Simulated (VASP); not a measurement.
**TaCd3: relaxation of cell and atoms with PBE**

Crystal: TaCd3.

```
CELL_PARAMETERS angstrom
4.49996 0.00000 0.00000
0.00000 4.49996 0.00000
0.00000 0.00000 4.49996
ATOMIC_POSITIONS crystal
Ta 0.00000 0.00000 0.00000
Cd 0.00000 0.50000 0.50000
Cd 0.50000 0.00000 0.50000
Cd 0.50000 0.50000 0.00000
```

The cell was generated, and may not be a known phase.

```yaml
Program: VASP 6.6.1
Task: relaxation of cell and atoms
Functional: PBE
Potentials_or_basis: VASP PAW PBE potentials, release 64 (Ta_pv, Cd)
Cutoff: 500 eV
k_mesh: 4 × 4 × 4
Occupations: gaussian, width 0.1 eV
Spin: no spin polarisation
Dipole_correction: no
Further_INCAR_settings: ALGO = Normal; EDIFF = 1e-07; IBRION = 2; EDIFFG = -0.04; NSW = 90; ISIF = 3
```

| Property | Result |
| --- | --- |
| Relaxed volume | 19.88 Å³/atom |
| Relaxed cell | a = 4.301 Å, b = 4.301 Å, c = 4.301 Å, α = 90.00°, β = 90.00°, γ = 90.00° |
| Space group after relaxing (to 0.1 Å) | Pm-3m (No. 221) |
| Energy gained by relaxing | 100.9 meV/atom |
| Ionic steps | 3 |
| Pressure after relaxing | -0.1 GPa |
| Band gap on the k mesh | zero (an odd number of electrons rules out a gap without spin polarisation) |

Step by step:
```tsv
step	energy change (eV)	largest force (eV/Å)	pressure (GPa)	volume (Å³)
1	0.0000	0.0000	-9.67	91.12
2	-0.2757	0.0000	8.28	74.17
3	-0.4036	0.0000	-0.07	79.54
```

Final structure:
```
Ta Cd
1.0
     4.30057    0.00000    0.00000
     0.00000    4.30057    0.00000
     0.00000    0.00000    4.30057
Ta Cd
1 3
Cartesian
  0.0000 0.0000 0.0000
  0.0000 2.1503 2.1503
  2.1503 0.0000 2.1503
  2.1503 2.1503 0.0000
```

Levels at points of the mesh, in eV from the Fermi level:
```tsv
k point	band 21	band 22	band 23	band 24	band 25	band 26	band 27	band 28
(0.00, 0.00, 0.00)	-1.16	-0.12	-0.12	-0.12	1.22	1.22	1.22	3.97
(0.50, 0.00, 0.00)	-1.02	-1.02	-0.95	0.83	1.14	2.75	3.60	3.60
(0.50, 0.50, 0.00)	-3.51	-3.51	-0.44	-0.44	1.16	1.25	2.13	5.17
(0.50, 0.50, 0.50)	-2.67	-2.39	-1.58	-1.58	-1.58	1.47	1.55	1.55
```

It took 100 s on 1 thread of Intel(R) Xeon(R) Processor (Emerald Rapids), on a shared host, peak memory 0.22 GiB.

Caveat: spin-orbit coupling is left out, which moves the levels of the heavy elements.
